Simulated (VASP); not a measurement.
# Mg3S2O (P1) in VASP: relaxation of cell and atoms with PBE

Aim: the relaxation of cell and atoms of Mg3S2O with PBE.

All numbers are computed with VASP 6.6.1; they aren't measurements. Logs are shortened: lines on timing, memory, paths and dates and some standing lists are left out, and cuts for length are marked.

**1. The cell of the first run**

The typed cell holds 12 atoms: a = 3.420 Å, b = 3.377 Å, c = 20.498 Å, α = 89.59°, β = 89.39°, γ = 91.57°.

**2. Relaxation of cell and atoms, PBE**

The input, INCAR:

```
SYSTEM = Mg3S2O
PREC     = Accurate       ! precision mode
ENCUT    = 600            ! plane-wave cutoff, eV
EDIFF    = 1E-7           ! SCF threshold, eV
ISMEAR   = 0              ! smearing method
SIGMA    = 0.1            ! smearing width, eV
LREAL    = .False.        ! projectors in reciprocal space
LASPH    = .True.         ! aspherical terms in the spheres
NELM     = 80             ! most SCF steps
ALGO     = Normal         ! electronic algorithm
ISIF     = 3              ! what is computed and relaxed
LWAVE    = .False.        ! write WAVECAR
LCHARG   = .False.        ! write CHGCAR
GGA      = PE             ! functional
IBRION   = 2              ! ionic algorithm
NSW      = 80             ! ionic steps
EDIFFG   = -0.025         ! ionic threshold
```

The input, KPOINTS:

```
regular mesh
0
Gamma
  4 4 1
  0 0 0
```

The input, POSCAR:

```
Mg3S2O
1.0
    3.4193481047     -0.0465494682      0.0181863051
   -0.0465494682      3.3767647023      0.0122632032
    0.1089491895      0.0734655032     20.4972908320
Mg S O
6 4 2
Direct
    0.4859653757     -0.0742226099      0.3141351908
    0.4595884428      0.0397507480      0.8009055052
    0.9432575035      0.4987065930      0.1951955249
    0.0991366230      0.4165026116      0.7004223372
    0.5231768055      0.4956160590     -0.0131529393
    0.5603029744      0.5752230472      0.4960475939
    0.5623386225      0.0261059558      0.1703607486
    0.4870353506     -0.0029049025      0.6793189706
    0.9792853325      0.5052293443      0.3232337664
    0.9210428734      0.4694630112      0.8161311292
   -0.0676684577      0.0078411428      0.0033086033
    0.0465385539      0.0426889993      0.5140935692
```

Potentials or basis: VASP PAW PBE potentials, release 64 (Mg, S, O).

The run is started by

```bash
> cat potpaw_PBE.64/Mg/POTCAR potpaw_PBE.64/S/POTCAR potpaw_PBE.64/O/POTCAR > POTCAR
> mpirun -np 1 vasp_std > vasp.out
```

OUTCAR:

```text
SYSTEM = Mg3S2O
   PREC = Accurate
   ENCUT = 600
   EDIFF = 1E-7
   ISMEAR = 0
   LREAL = .False.
   LASPH = .True.
   NELM = 80
   ISIF = 3
   GGA = PE
   IBRION = 2
   NSW = 80
   EDIFFG = -0.025

 ion  position               nearest neighbor table
   1  0.486  0.926  0.314-   9 2.22   9 2.24   9 2.56   9 2.66   7 2.97   3 3.25   3 3.39   3 3.44
                             3 3.65
   2  0.460  0.040  0.801-  10 2.14  10 2.39   8 2.50  10 2.54  10 2.64   4 2.74   4 3.19   4 3.22

   3  0.943  0.499  0.195-   7 2.10   7 2.29   9 2.63   7 2.73   7 2.77   1 3.25   1 3.39   1 3.44
                             1 3.65
   4  0.099  0.417  0.700-   8 2.01   8 2.37  10 2.45   8 2.54   2 2.74   8 2.94   2 3.19   2 3.22

   5  0.523  0.496  0.987-  11 2.22  11 2.22  11 2.59  11 2.72
   6  0.560  0.575  0.496-  12 2.30  12 2.42  12 2.50  12 2.51
   7  0.562  0.026  0.170-   3 2.10   3 2.29   3 2.73   3 2.77   1 2.97
   8  0.487  0.997  0.679-   4 2.01   4 2.37   2 2.50   4 2.54   4 2.94
   9  0.979  0.505  0.323-   1 2.22   1 2.24   1 2.56   3 2.63   1 2.66
  10  0.921  0.469  0.816-   2 2.14   2 2.39   4 2.45   2 2.54   2 2.64
  11  0.932  0.008  0.003-   5 2.22   5 2.22   5 2.59   5 2.72
  12  0.047  0.043  0.514-   6 2.30   6 2.42   6 2.50   6 2.51

  LATTYP: Found a triclinic cell.
 ALAT       =     4.7399400123
 B/A-ratio  =     0.7214676328
 C/A-ratio  =     4.5628426129
 COS(alpha) =     0.0014821565
 COS(beta)  =     0.2283962115
 COS(gamma) =     0.7019644053

  Lattice vectors:

 A1 = (  -3.3727986365,  -3.3302152341,  -0.0304495083)
 A2 = (  -3.4193481047,   0.0465494682,  -0.0181863051)
 A3 = (  -0.0158502531,  -6.8269949078, -20.5218172384)

Analysis of symmetry for initial positions (statically):
=====================================================================
 Subroutine PRICEL returns:
 Original cell was already a primitive cell.

 Routine SETGRP: Setting up the symmetry group for a
 triclinic supercell.

 Subroutine GETGRP returns: Found  1 space group operations
 (whereof  1 operations were pure point group operations)
 out of a pool of  2 trial point group operations.

The static configuration has the point symmetry C_1 .

Analysis of symmetry for dynamics (positions and initial velocities):
=====================================================================
 Subroutine PRICEL returns:
 Original cell was already a primitive cell.

 Routine SETGRP: Setting up the symmetry group for a
 triclinic supercell.

 Subroutine GETGRP returns: Found  1 space group operations
 (whereof  1 operations were pure point group operations)
 out of a pool of  2 trial point group operations.

The dynamic configuration has the point symmetry C_1 .

 Subroutine INISYM returns: Found  1 space group operations
 (whereof  1 operations are pure point group operations),
 and found     1 'primitive' translations

----------------------------------------------------------------------------------------

                                     Primitive cell

  volume of cell :     236.6143

  direct lattice vectors                    reciprocal lattice vectors
     3.419348105 -0.046549468  0.018186305     0.292516726  0.004038109 -0.001569287
    -0.046549468  3.376764702  0.012263203     0.004038109  0.296201051 -0.001083095
     0.108949190  0.073465503 20.497290832    -0.000261953 -0.000180795  0.048788976

  length of vectors
     3.419713300  3.377107800 20.497712032     0.292548806  0.296230556  0.048790014

  position of ions in fractional coordinates (direct lattice)
     0.485965376  0.925777390  0.314135191
     0.459588443  0.039750748  0.800905505
     0.943257503  0.498706593  0.195195525
     0.099136623  0.416502612  0.700422337
     0.523176806  0.495616059  0.986847061
     0.560302974  0.575223047  0.496047594
     0.562338623  0.026105956  0.170360749
     0.487035351  0.997095098  0.679318971
     0.979285332  0.505229344  0.323233766
     0.921042873  0.469463011  0.816131129
     0.932331542  0.007841143  0.003308603
     0.046538554  0.042688999  0.514093569

  ion indices of the primitive-cell ions
   primitive index   ion index
                 1           1
                 2           2
                 3           3
                 4           4
                 5           5
                 6           6
                 7           7
                 8           8
                 9           9
                10          10
                11          11
                12          12

----------------------------------------------------------------------------------------

 KPOINTS: regular mesh

Automatic generation of k-mesh.
 Grid dimensions read from file:
 generate k-points for:    4    4    1

 Generating k-lattice:

  Cartesian coordinates                     Fractional coordinates (reciprocal lattice)
     0.073129181  0.001009527 -0.000392322     0.250000000  0.000000000  0.000000000
     0.001009527  0.074050263 -0.000270774    -0.000000000  0.250000000  0.000000000
    -0.000261953 -0.000180795  0.048788976     0.000000000  0.000000000  1.000000000

  Length of vectors
     0.073137201  0.074057639  0.048790014

  Shift w.r.t. Gamma in fractional coordinates (k-lattice)
     0.000000000  0.000000000  0.000000000

 Subroutine IBZKPT returns following result:
 ===========================================

 Found     10 irreducible k-points:

 Following reciprocal coordinates:
            Coordinates               Weight
  0.000000  0.000000  0.000000      1.000000
  0.250000  0.000000  0.000000      2.000000
  0.500000  0.000000  0.000000      1.000000
  0.000000  0.250000  0.000000      2.000000
  0.250000  0.250000  0.000000      2.000000
  0.500000  0.250000  0.000000      2.000000
 -0.250000  0.250000 -0.000000      2.000000
  0.000000  0.500000  0.000000      1.000000
  0.250000  0.500000  0.000000      2.000000
  0.500000  0.500000  0.000000      1.000000
   k-points           NKPTS =     10   k-points in BZ     NKDIM =     10   number of bands    NBANDS=     31
   number of dos      NEDOS =    301   number of ions     NIONS =     12
   total plane-waves  NPLWV = 131712
   dimension x,y,z NGX =    28 NGY =   28 NGZ =  168
   dimension x,y,z NGXF=    56 NGYF=   56 NGZF=  336
   ions per type =               6   4   2
   NGX,Y,Z   is equivalent  to a cutoff of  13.61, 13.78, 13.63 a.u.
   NGXF,Y,Z  is equivalent  to a cutoff of  27.22, 27.57, 27.25 a.u.
 SYSTEM =  Mg3S2O
   PREC   = accura    normal or accurate (medium, high low for compatibility)
   ISTART =      0    job   : 0-new  1-cont  2-samecut
   ICHARG =      2    charge: 1-file 2-atom 10-const
   ISPIN  =      1    spin polarized calculation?
   LNONCOLLINEAR =      F non collinear calculations
   LSORBIT =      F    spin-orbit coupling
   LASPH  =      T    aspherical Exc in radial PAW
   ENCUT  =  600.0 eV  44.10 Ry    6.64 a.u.   6.83  6.74 40.94*2*pi/ulx,y,z
   NELM   =     80;   NELMIN=  2; NELMDL= -5     # of ELM steps
   EDIFF  = 0.1E-06   stopping-criterion for ELM
   LREAL  =      F    real-space projection
   EDIFFG = -.3E-01   stopping-criterion for IOM
   NSW    =     80    number of steps for IOM
   IBRION =      2    ionic relax: 0-MD 1-quasi-New 2-CG
   NFREE  =      1    steps in history (QN), initial steepest desc. (CG)
   ISIF   =      3    stress and relaxation
   ISYM   =      2    0-nonsym 1-usesym 2-fastsym
   POTIM  = 0.5000    time-step for ionic-motion
   TEBEG  =    0.0;   TEEND  =   0.0 temperature during run
   PSTRESS=    0.0 pullay stress
   NELECT =      48.0000    total number of electrons
   NUPDOWN=      -1.0000    fix difference up-down
   EMIN   =  10.00;   EMAX   =-10.00  energy-range for DOS
   EFERMI =   0.00;   METHOD = LEGACY
   ISMEAR =     0;   SIGMA  =   0.10  broadening in eV -4-tet -1-fermi 0-gaus
   EFERMI_NEDOS =   21; number of points for ismear=-14 and -15
   IALGO  =     38    algorithm
   IMIX   =      4    mixing-type and parameters
     AMIX     =   0.40;   BMIX     =  1.00
     AMIX_MAG =   1.60;   BMIX_MAG =  1.00
  volume/ion in A,a.u.               =      19.72       133.06
  Fermi-wavevector in a.u.,A,eV,Ry     =   0.961926  1.817776 12.589490  0.925301
  Thomas-Fermi vector in A             =   2.091340
   LORBIT       =      0    0 simple, 1 ext, 2 COOP (PROOUT), +10 PAW based schemes
   GGA     = PE    functional components
   LHFCALC =     F    Hartree Fock is set to
   AEXX    =    0.0000 exact exchange contribution
   IVDW    =     0    specifies the selected vdW correction
   LEPSILON=     F    determine dielectric tensor
   LRPA    =     F    only Hartree local field effects (RPA)
 conjugate gradient relaxation of ions
 non-spin polarized calculation
 Gauss-broadening in eV      SIGMA  =   0.10
  energy-cutoff  :      600.00
  volume of cell :      236.61
 maximum number of plane-waves:      7936
   NGX = 13   NGY = 13   NGZ = 81

--------------------------------------- Ionic step        1  -------------------------------------------

 number of electron      48.0000000 magnetization

 Free energy of the ion-electron system (eV)
  ---------------------------------------------------
  ext. energy  EPLUGINS =         0.00000000
  ---------------------------------------------------
  free energy    TOTEN  =       -47.71922844 eV

  energy without entropy =      -47.71922844  energy(sigma->0) =      -47.71922844

------------------------ aborting loop because EDIFF is reached ----------------------------------------

  FORCE on cell =-STRESS in cart. coord.  units (eV):
  Direction    XX          YY          ZZ          XY          YZ          ZX
  --------------------------------------------------------------------------------------
  -------------------------------------------------------------------------------------
  Total        6.8528885     10.9828997      1.8920492     -0.4828585      2.1097108      2.5129979
  in kB       46.4027097     74.3681011     12.8115625     -3.2695616     14.2854068     17.0161691
  external PRESSURE =      44.5274578 kB  Pullay stress =       0.0000000 kB
[... 119 lines left out ...]
  FREE ENERGIE OF THE ION-ELECTRON SYSTEM (eV)
  ---------------------------------------------------
  free  energy   TOTEN  =       -49.9848750505 eV

  energy  without entropy=      -49.9848750089  energy(sigma->0) =      -49.98487503

 E-fermi :   3.7928     XC(G=0):  -9.4368

 val. band max:        3.3210270035   @ k =   0.0000   0.0000   0.0000
 cond. band min:       5.4848592155   @ k =   0.5000   0.5000   0.0000
 fundamental gap:      2.1638322120
 Fermi energy:         3.7927765882

 k-point     1 :       0.0000    0.0000    0.0000
  band No.  band energies     occupation
      1     -14.0810      2.00000
      2     -12.4657      2.00000
      3      -9.9896      2.00000
      4      -9.1695      2.00000
      5      -8.9270      2.00000
      6      -8.0650      2.00000
[... 329 lines left out ...]
     30       7.9576      0.00000
     31       8.4162      0.00000

[... ionic steps 4 to 72 ...]

--------------------------------------- Ionic step       73  -------------------------------------------

 number of electron      48.0000001 magnetization

------------------------ aborting loop because EDIFF is reached ----------------------------------------

  FORCE on cell =-STRESS in cart. coord.  units (eV):
  Direction    XX          YY          ZZ          XY          YZ          ZX
  --------------------------------------------------------------------------------------
  -------------------------------------------------------------------------------------
  Total        0.1195653      0.1273322      0.1254934      0.0349505     -0.1099805     -0.0111897
  in kB        0.9958096      1.0604967      1.0451820      0.2910878     -0.9159819     -0.0931945
  external PRESSURE =       1.0338294 kB  Pullay stress =       0.0000000 kB
[... 77 lines left out ...]
  energy  without entropy=      -56.2182667404  energy(sigma->0) =      -56.21826674

--------------------------------------- Ionic step       75  -------------------------------------------

 number of electron      48.0000002 magnetization

 Free energy of the ion-electron system (eV)
  ---------------------------------------------------
  ext. energy  EPLUGINS =         0.00000000
  ---------------------------------------------------
  free energy    TOTEN  =       -56.21859249 eV

  energy without entropy =      -56.21859249  energy(sigma->0) =      -56.21859249

 E-fermi :   3.4375     XC(G=0):  -9.5916

 val. band max:        2.9508580314   @ k =   0.0000   0.0000   0.0000
 cond. band min:       6.2150981156   @ k =   0.0000   0.0000   0.0000
 fundamental gap:      3.2642400842
 Fermi energy:         3.4375437800

 k-point     1 :       0.0000    0.0000    0.0000
  band No.  band energies     occupation
      1     -13.3956      2.00000
      2     -13.3875      2.00000
      3      -9.1217      2.00000
      4      -9.0836      2.00000
      5      -8.2381      2.00000
      6      -8.2129      2.00000
[... 368 lines left out ...]
  FREE ENERGIE OF THE ION-ELECTRON SYSTEM (eV)
  ---------------------------------------------------
  free  energy   TOTEN  =       -56.2185924871 eV

  energy  without entropy=      -56.2185924871  energy(sigma->0) =      -56.21859249

 reached required accuracy - stopping structural energy minimisation
```

Wall time 64 min (1 thread of Intel Xeon 6975P-C (Granite Rapids), shared host); peak memory 0.44 GiB.

What came out:

- Free energy: -56.2186 eV
- Relaxed volume: 16.06 Å³/atom
- Relaxed cell: a = 3.708 Å, b = 3.705 Å, c = 14.970 Å, α = 104.26°, β = 75.75°, γ = 89.82°
- Space group after relaxing (to 0.1 Å): Ama2 (No. 40)
- Energy gained by relaxing: 708.3 meV/atom
- Ionic steps: 75
- Pressure after relaxing: -0.1 GPa
- Largest force after relaxing: 0.020 eV/Å
- Band gap on the k mesh: 3.26 eV

Forces on the atoms (eV/Å):
```
Mg   0.000  0.001  0.012
Mg  -0.007 -0.005 -0.008
Mg   0.006 -0.003 -0.009
Mg   0.005 -0.004 -0.012
Mg   0.014  0.008  0.005
Mg  -0.010  0.005  0.016
S   -0.002 -0.003  0.014
S   -0.015 -0.011 -0.002
S    0.003  0.016  0.005
S    0.012 -0.010  0.002
O   -0.004  0.002 -0.012
O   -0.002  0.003 -0.011
```

Stress tensor (GPa, compression positive):
```
-0.06 -0.07  0.02
-0.07 -0.01 -0.01
 0.02 -0.01 -0.10
```

The path:
```
step  energy change (eV)  largest force (eV/Å)  pressure (GPa)  volume (Å³)
   1              0.0000                5.7731            4.45       236.61
   3             -2.2656                1.1868           -4.34       251.78
   5             -3.0958                0.6789            1.31       231.59
   7             -3.3443                0.5229            0.23       234.69
   9             -3.4836                0.5900           -1.04       239.11
  11             -3.5921                0.7918            1.08       235.02
  13             -3.7627                0.5898            1.49       236.55
  15             -3.7738                0.6646            1.72       236.96
  17             -3.8855                0.3338           -0.56       245.46
  19             -3.9478                0.5074            0.14       243.78
  21             -3.9697                0.3423           -0.14       243.85
  23             -4.0034                0.2786           -0.78       242.23
  25             -4.0543                0.3773           -0.20       237.13
  27             -4.1574                1.0413            3.55       214.24
  29             -4.1781                1.0482            3.72       212.90
  31             -4.2588                1.2257            4.70       206.83
  33             -4.3627                1.6705            6.70       197.17
  35             -4.4364                2.5025            7.13       194.35
  37             -5.1304                1.9910            2.75       200.58
  39             -5.6905                1.3244           -3.47       213.66
  41             -6.5036                1.2169           -1.60       206.34
  43             -6.6156                2.0163           -0.54       203.76
  45             -7.0118                1.5202            0.25       200.16
  47             -7.4016                0.7598           -0.21       198.30
  49             -7.6119                0.6685           -0.29       196.88
  51             -7.8108                0.6829            0.51       194.31
  53             -8.0152                0.9268           -1.20       197.03
  55             -8.1997                0.7257           -0.87       194.99
  57             -8.3516                0.4821            1.60       189.17
  59             -8.4276                0.3934           -0.64       193.78
  61             -8.4567                0.1554            0.22       191.91
  63             -8.4719                0.1715           -0.43       193.41
  65             -8.4812                0.1516            0.31       191.86
  67             -8.4912                0.1208           -0.22       193.02
  69             -8.4966                0.0726            0.14       192.28
  71             -8.4976                0.0437           -0.10       192.78
  73             -8.4985                0.0433            0.10       192.37
  75             -8.4994                0.0199           -0.06       192.77
```

Final structure:
```
Mg S O
1.0
     3.69290    0.00647    0.33336
     0.03996    3.68501   -0.38676
     2.38346   -2.20015   14.61421
Mg S O
6 4 2
Direct
  0.30216 0.01919 0.35347
  0.31372 0.01084 0.85411
  0.01938 0.30185 0.14644
  0.01076 0.31457 0.64618
  0.86072 0.65560 0.00004
  0.65707 0.86197 0.49979
  0.47947 0.81621 0.16273
  0.49278 0.80784 0.66288
  0.81639 0.47836 0.33707
  0.80572 0.49249 0.83720
  0.08591 0.15497 0.00023
  0.15592 0.08612 0.49986
```

Caveat: the k points lie up to 0.45 Å⁻¹ apart in the final cell; the volume moved by over 15 % at a fixed basis, so the end points are rough.
